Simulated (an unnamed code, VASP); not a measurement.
**Two plane-wave programs on Yb**

File INCAR:

```
SYSTEM = Yb
PREC     = Accurate       ! precision mode
ENCUT    = 690            ! plane-wave cutoff, eV
EDIFF    = 1E-6           ! SCF threshold, eV
ISMEAR   = -1             ! smearing method
SIGMA    = 0.05           ! smearing width, eV
LREAL    = .FALSE.        ! projectors in reciprocal space
LASPH    = .TRUE.         ! aspherical terms in the spheres
NELM     = 300            ! most SCF steps
ALGO     = All            ! electronic algorithm
ISIF     = 2              ! what is computed and relaxed
LWAVE    = .FALSE.        ! write WAVECAR
LCHARG   = .FALSE.        ! write CHGCAR
MAGMOM   = 0 0 1          ! initial moments
LORBIT   = 11             ! projections on sites
LSORBIT  = .TRUE.         ! spin-orbit coupling
GGA_COMPAT= .FALSE.      
LORBMOM  = .TRUE.       
LMAXMIX  = 6              ! l up to which the mixer works
GGA      = RE             ! functional
NBANDS   = 35             ! bands
ISEARCH  = 1            
KPAR     = 4
```

The input KPOINTS:

```
Automatic mesh
0
G
  10 10 10
  0 0 0
```

POSCAR

```
Yb
1.0
    0.0000000000      2.6653592270      2.6653592270
    2.6653592270      0.0000000000      2.6653592270
    2.6653592270      2.6653592270      0.0000000000
Yb
1
Direct
    0.0000000000      0.0000000000      0.0000000000
```

Input for the unnamed code:

```yaml
crystal:
  lattice:
    - [0.0, 2.665359227, 2.665359227]
    - [2.665359227, 0.0, 2.665359227]
    - [2.665359227, 2.665359227, 0.0]
  atoms:
    - { symbol: Yb, position: [0.0, 0.0, 0.0], spin: 1.0, spin_axis: [0, 0, 1] }
hamiltonian:
  xc: revpbe
  pseudopotentials:
    kind: paw_fr
    paw:
      Yb: "pseudopotentials/Yb.paw"
basis:
  ecutwfc: 420
  fft_grid_basis: typed
kpoints:
  mp_grid: { grid: [10, 10, 10], shift: [0, 0, 0] }
magnetization:
  noncollinear: true
  spin_orbit: true
scf:
  occupations: { method: fermi_dirac, width: 0.05 }
```

Alike in both runs: task single point; functional revPBE; k mesh 10 × 10 × 10; occupations fermi-dirac, width 0.05 eV; non-collinear spin, spin-orbit coupling.

|  | VASP | unnamed code |
| --- | --- | --- |
| version | VASP 6.6.1 | unnamed code |
| potentials or method | VASP PAW PBE potentials, release 64 (Yb) | plane waves (420 eV) with PAW, fully relativistic with spin-orbit coupling |
| plane-wave cutoff (eV) | 690 | 420 |
| valence electrons in the cell | 24 | 24 |

```csv
,VASP,unnamed code,unnamed code less VASP
net moment per atom (μB),0.00,0.00,-0.001
```

VASP's potentials were made for PBE, not for revPBE. The unnamed code's warnings: seeded moment not kept.
